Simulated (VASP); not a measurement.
# WS2 (P6_3/mmc) in VASP: relaxation of cell and atoms with LDA

Aim: the relaxation of cell and atoms of WS2 with LDA.

All numbers are computed with VASP 6.6.1; they aren't measurements. Logs are shortened: lines on timing, memory, paths and dates and some standing lists are left out, and cuts for length are marked.

### 1 The cell of the first run

It takes space group P6_3/mmc (No. 194, hexagonal). Conventional cell: a = 3.127 Å, b = 3.127 Å, c = 12.163 Å, α = 90.00°, β = 90.00°, γ = 120.00°. Within 3.2 Å of W (site symmetry -6m2) lie 6 S at 2.39 Å and 6 W at 3.13 Å. S (site symmetry 3m) has 3 W at 2.39 Å and 7 S at 3.12 to 3.13 Å within 3.2 Å.

### 2 Relaxation of cell and atoms, LDA

INCAR

```
  PREC = Accurate
  ENCUT = 600
  EDIFF = 1E-7
  ISMEAR = 0
  SIGMA = 0.02
  LREAL = F
  LASPH = T
  NELM = 100
  ALGO = Normal
  ISIF = 3
  LWAVE = F
  LCHARG = F
  GGA = CA
  IBRION = 2
  NSW = 100
  EDIFFG = -0.005
```

KPOINTS

```
regular mesh
0
Gamma
  12 12 4
```

POSCAR

```
WS2
1.0
    3.1267849874      0.0000000028      0.0000000000
   -1.5633924962      2.7078752298      0.0000000000
    0.0000000000      0.0000000000     12.1627004990
W S
2 4
Direct
    0.3333333333      0.6666666667      0.2500000000
    0.6666666667      0.3333333333      0.7500000000
    0.3333333333      0.6666666667      0.6215753874
    0.6666666667      0.3333333333      0.1215753874
    0.3333333333      0.6666666667      0.8784246126
    0.6666666667      0.3333333333      0.3784246126
```

Potentials or basis: VASP PAW LDA potentials, release 64 (W_sv, S).

Run with:

```
> cat potpaw_LDA.64/W_sv/POTCAR potpaw_LDA.64/S/POTCAR > POTCAR
> mpirun -np 1 vasp_std > vasp.out
```

OUTCAR:

```text
PREC = Accurate
   ENCUT = 600
   EDIFF = 1E-7
   ISMEAR = 0
   LREAL = F
   LASPH = T
   NELM = 100
   ISIF = 3
   GGA = CA
   IBRION = 2
   NSW = 100
   EDIFFG = -0.005

 ion  position               nearest neighbor table
   1  0.333  0.667  0.250-   4 2.39   6 2.39   4 2.39   6 2.39   4 2.39   6 2.39
   2  0.667  0.333  0.750-   3 2.39   5 2.39   3 2.39   5 2.39   3 2.39   5 2.39
   3  0.333  0.667  0.622-   2 2.39   2 2.39   2 2.39
   4  0.667  0.333  0.122-   1 2.39   1 2.39   1 2.39
   5  0.333  0.667  0.878-   2 2.39   2 2.39   2 2.39
   6  0.667  0.333  0.378-   1 2.39   1 2.39   1 2.39

  LATTYP: Found a hexagonal cell.
 ALAT       =     3.1267849874
 C/A-ratio  =     3.8898422974

  Lattice vectors:

 A1 = (   3.1267849874,   0.0000000028,   0.0000000000)
 A2 = (  -1.5633924962,   2.7078752298,   0.0000000000)
 A3 = (   0.0000000000,   0.0000000000,  12.1627004990)

Analysis of symmetry for initial positions (statically):
=====================================================================
 Subroutine PRICEL returns:
 Original cell was already a primitive cell.

 Routine SETGRP: Setting up the symmetry group for a
 hexagonal supercell.

 Subroutine GETGRP returns: Found 24 space group operations
 (whereof 12 operations were pure point group operations)
 out of a pool of 24 trial point group operations.

The static configuration has the point symmetry D_3d.
 The point group associated with its full space group is D_6h.

Analysis of symmetry for dynamics (positions and initial velocities):
=====================================================================
 Subroutine PRICEL returns:
 Original cell was already a primitive cell.

 Routine SETGRP: Setting up the symmetry group for a
 hexagonal supercell.

 Subroutine GETGRP returns: Found 24 space group operations
 (whereof 12 operations were pure point group operations)
 out of a pool of 24 trial point group operations.

The dynamic configuration has the point symmetry D_3d.
 The point group associated with its full space group is D_6h.

 Subroutine INISYM returns: Found 24 space group operations
 (whereof 12 operations are pure point group operations),
 and found     1 'primitive' translations

----------------------------------------------------------------------------------------

                                     Primitive cell

  volume of cell :     102.9809

  direct lattice vectors                    reciprocal lattice vectors
     3.126784987  0.000000003  0.000000000     0.319817321  0.184646617  0.000000000
    -1.563392496  2.707875230  0.000000000    -0.000000000  0.369293233  0.000000000
     0.000000000  0.000000000 12.162700499     0.000000000  0.000000000  0.082218583

  length of vectors
     3.126784987  3.126784987 12.162700499     0.369293233  0.369293233  0.082218583

  position of ions in fractional coordinates (direct lattice)
     0.333333333  0.666666667  0.250000000
     0.666666667  0.333333333  0.750000000
     0.333333333  0.666666667  0.621575387
     0.666666667  0.333333333  0.121575387
     0.333333333  0.666666667  0.878424613
     0.666666667  0.333333333  0.378424613

  ion indices of the primitive-cell ions
   primitive index   ion index
                 1           1
                 2           2
                 3           3
                 4           4
                 5           5
                 6           6

----------------------------------------------------------------------------------------

 KPOINTS: regular mesh

Automatic generation of k-mesh.
 Grid dimensions read from file:
 generate k-points for:   12   12    4

 Generating k-lattice:

  Cartesian coordinates                     Fractional coordinates (reciprocal lattice)
     0.026651443  0.015387218  0.000000000     0.083333333 -0.000000000  0.000000000
    -0.000000000  0.030774436  0.000000000     0.000000000  0.083333333  0.000000000
     0.000000000  0.000000000  0.020554646     0.000000000  0.000000000  0.250000000

  Length of vectors
     0.030774436  0.030774436  0.020554646

  Shift w.r.t. Gamma in fractional coordinates (k-lattice)
     0.000000000  0.000000000  0.000000000

 Subroutine IBZKPT returns following result:
 ===========================================

 Found     57 irreducible k-points:

 Following reciprocal coordinates:
            Coordinates               Weight
  0.000000  0.000000  0.000000      1.000000
  0.083333  0.000000  0.000000      6.000000
  0.166667  0.000000  0.000000      6.000000
  0.250000  0.000000  0.000000      6.000000
  0.333333  0.000000  0.000000      6.000000
  0.416667  0.000000  0.000000      6.000000
[... 16 lines left out ...]
  0.250000  0.000000  0.250000     12.000000
  0.333333  0.000000  0.250000     12.000000
 [... further k-points ...]
   k-points           NKPTS =     57   k-points in BZ     NKDIM =     57   number of bands    NBANDS=     31
   number of dos      NEDOS =    301   number of ions     NIONS =      6
   total plane-waves  NPLWV =  76832
   dimension x,y,z NGX =    28 NGY =   28 NGZ =   98
   dimension x,y,z NGXF=    56 NGYF=   56 NGZF=  196
   ions per type =               2   4
   NGX,Y,Z   is equivalent  to a cutoff of  14.89, 14.89, 13.40 a.u.
   NGXF,Y,Z  is equivalent  to a cutoff of  29.77, 29.77, 26.79 a.u.
 SYSTEM =  unknown system
   PREC   = accura    normal or accurate (medium, high low for compatibility)
   ISTART =      0    job   : 0-new  1-cont  2-samecut
   ICHARG =      2    charge: 1-file 2-atom 10-const
   ISPIN  =      1    spin polarized calculation?
   LNONCOLLINEAR =      F non collinear calculations
   LSORBIT =      F    spin-orbit coupling
   LASPH  =      T    aspherical Exc in radial PAW
   ENCUT  =  600.0 eV  44.10 Ry    6.64 a.u.   6.24  6.24 24.29*2*pi/ulx,y,z
   NELM   =    100;   NELMIN=  2; NELMDL= -5     # of ELM steps
   EDIFF  = 0.1E-06   stopping-criterion for ELM
   LREAL  =      F    real-space projection
   EDIFFG = -.5E-02   stopping-criterion for IOM
   NSW    =    100    number of steps for IOM
   IBRION =      2    ionic relax: 0-MD 1-quasi-New 2-CG
   NFREE  =      1    steps in history (QN), initial steepest desc. (CG)
   ISIF   =      3    stress and relaxation
   ISYM   =      2    0-nonsym 1-usesym 2-fastsym
   POTIM  = 0.5000    time-step for ionic-motion
   TEBEG  =    0.0;   TEEND  =   0.0 temperature during run
   PSTRESS=    0.0 pullay stress
   NELECT =      52.0000    total number of electrons
   NUPDOWN=      -1.0000    fix difference up-down
   EMIN   =  10.00;   EMAX   =-10.00  energy-range for DOS
   EFERMI =   0.00;   METHOD = LEGACY
   ISMEAR =     0;   SIGMA  =   0.02  broadening in eV -4-tet -1-fermi 0-gaus
   EFERMI_NEDOS =   21; number of points for ismear=-14 and -15
   IALGO  =     38    algorithm
   IMIX   =      4    mixing-type and parameters
     AMIX     =   0.40;   BMIX     =  1.00
     AMIX_MAG =   1.60;   BMIX_MAG =  1.00
  volume/ion in A,a.u.               =      17.16       115.82
  Fermi-wavevector in a.u.,A,eV,Ry     =   1.303638  2.463519 23.122725  1.699472
  Thomas-Fermi vector in A             =   2.434627
   LORBIT       =      0    0 simple, 1 ext, 2 COOP (PROOUT), +10 PAW based schemes
   GGA     = CA    functional components
   LHFCALC =     F    Hartree Fock is set to
   AEXX    =    0.0000 exact exchange contribution
   IVDW    =     0    specifies the selected vdW correction
   LEPSILON=     F    determine dielectric tensor
   LRPA    =     F    only Hartree local field effects (RPA)
 conjugate gradient relaxation of ions
 non-spin polarized calculation
 Gauss-broadening in eV      SIGMA  =   0.02
  energy-cutoff  :      600.00
  volume of cell :      102.98
 maximum number of plane-waves:      3481
 NGX is ok and might be reduce to    28
   NGX = 13   NGY = 13   NGZ = 49

--------------------------------------- Ionic step        1  -------------------------------------------

 number of electron      52.0000003 magnetization

 Free energy of the ion-electron system (eV)
  ---------------------------------------------------
  ext. energy  EPLUGINS =         0.00000000
  ---------------------------------------------------
  free energy    TOTEN  =       -52.52781151 eV

  energy without entropy =      -52.52781151  energy(sigma->0) =      -52.52781151

------------------------ aborting loop because EDIFF is reached ----------------------------------------

  FORCE on cell =-STRESS in cart. coord.  units (eV):
  Direction    XX          YY          ZZ          XY          YZ          ZX
  --------------------------------------------------------------------------------------
  -------------------------------------------------------------------------------------
  Total        0.2981394      0.2981394      0.2925866     -0.0000000     -0.0000000      0.0000000
  in kB        4.6384546      4.6384546      4.5520633     -0.0000000     -0.0000000      0.0000000
  external PRESSURE =       4.6096575 kB  Pullay stress =       0.0000000 kB
[... 145 lines left out ...]
  energy  without entropy=      -52.5281876836  energy(sigma->0) =      -52.52818768

--------------------------------------- Ionic step        5  -------------------------------------------

 number of electron      52.0000003 magnetization

 Free energy of the ion-electron system (eV)
  ---------------------------------------------------
  ext. energy  EPLUGINS =         0.00000000
  ---------------------------------------------------
  free energy    TOTEN  =       -52.52820306 eV

  energy without entropy =      -52.52820306  energy(sigma->0) =      -52.52820306

 E-fermi :   7.8714     XC(G=0): -11.4073

 val. band max:        7.7404597950   @ k =   0.0000   0.0000   0.0000
 cond. band min:       8.5951994289   @ k =   0.1667   0.1667   0.0000
 fundamental gap:      0.8547396339
 Fermi energy:         7.8714230960

 k-point     1 :       0.0000    0.0000    0.0000
  band No.  band energies     occupation
      1     -66.4135      2.00000
      2     -66.4135      2.00000
      3     -30.9721      2.00000
      4     -30.9720      2.00000
      5     -30.7549      2.00000
      6     -30.7549      2.00000
[... 805 lines left out ...]
     30       9.9893      0.00000
     31      10.6841      0.00000

 [... further k-points ...]

------------------------ aborting loop because EDIFF is reached ----------------------------------------

  FORCE on cell =-STRESS in cart. coord.  units (eV):
  Direction    XX          YY          ZZ          XY          YZ          ZX
  --------------------------------------------------------------------------------------
  -------------------------------------------------------------------------------------
  Total       -0.0119055     -0.0119055     -0.0127980      0.0000000      0.0000000      0.0000000
  in kB       -0.1847927     -0.1847927     -0.1986464      0.0000000      0.0000000      0.0000000
  external PRESSURE =      -0.1894106 kB  Pullay stress =       0.0000000 kB
[... 21 lines left out ...]
  FREE ENERGIE OF THE ION-ELECTRON SYSTEM (eV)
  ---------------------------------------------------
  free  energy   TOTEN  =       -52.5282030612 eV

  energy  without entropy=      -52.5282030612  energy(sigma->0) =      -52.52820306

 reached required accuracy - stopping structural energy minimisation
```

Run time: 28 min. Hardware: 1 thread of Intel Xeon 8259CL, shared host; peak memory 0.31 GiB.

What came out:

```yaml
Free_energy: -52.5282 eV
Relaxed_volume: 17.20 Å³/atom
Relaxed_cell: a = 3.130 Å, b = 3.130 Å, c = 12.168 Å, α = 90.00°, β = 90.00°, γ = 120.00°
Space_group_after_relaxing_to_0.1_Å: P6_3/mmc (No. 194)
Energy_gained_by_relaxing: 0.1 meV/atom
Ionic_steps: 5
Pressure_after_relaxing: 0.0 GPa
Band_gap_on_the_k_mesh: 0.85 eV (least direct gap 1.88 eV)
```

The path:
```
step  energy change (eV)  largest force (eV/Å)  pressure (GPa)  volume (Å³)
   1              0.0000                0.0485            0.46       102.98
   2              0.0018                0.1292           -1.08       103.72
   3             -0.0004                0.0042            0.01       103.20
   4             -0.0004                0.0052            0.00       103.20
   5             -0.0004                0.0014           -0.02       103.22
```

Final structure:
```
W S
1.0
     3.12982    0.00000    0.00000
    -1.56491    2.71050    0.00000
     0.00000    0.00000   12.16755
W S
2 4
Cartesian
  0.0000 1.8070 3.0419
  1.5649 0.9035 9.1257
  0.0000 1.8070 7.5625
  1.5649 0.9035 1.4787
  0.0000 1.8070 10.6888
  1.5649 0.9035 4.6051
```

Levels at points of the mesh, in eV from the valence-band top:
```
           k point  band 24  band 25  band 26  band 27  band 28  band 29
(0.00, 0.00, 0.00)    -1.44    -1.39     0.00     2.31     2.31     2.32
(0.50, 0.00, 0.00)    -1.78    -1.73    -1.58     2.32     2.37     2.55
(0.00, 0.00, 0.50)    -2.27    -0.33    -0.33     2.30     2.30     2.30
(0.50, 0.00, 0.50)    -1.85    -1.66    -1.66     2.34     2.34     2.77
```

Caveat: spin-orbit coupling is left out, which moves the levels of the heavy elements. A k mesh can miss the band edges.
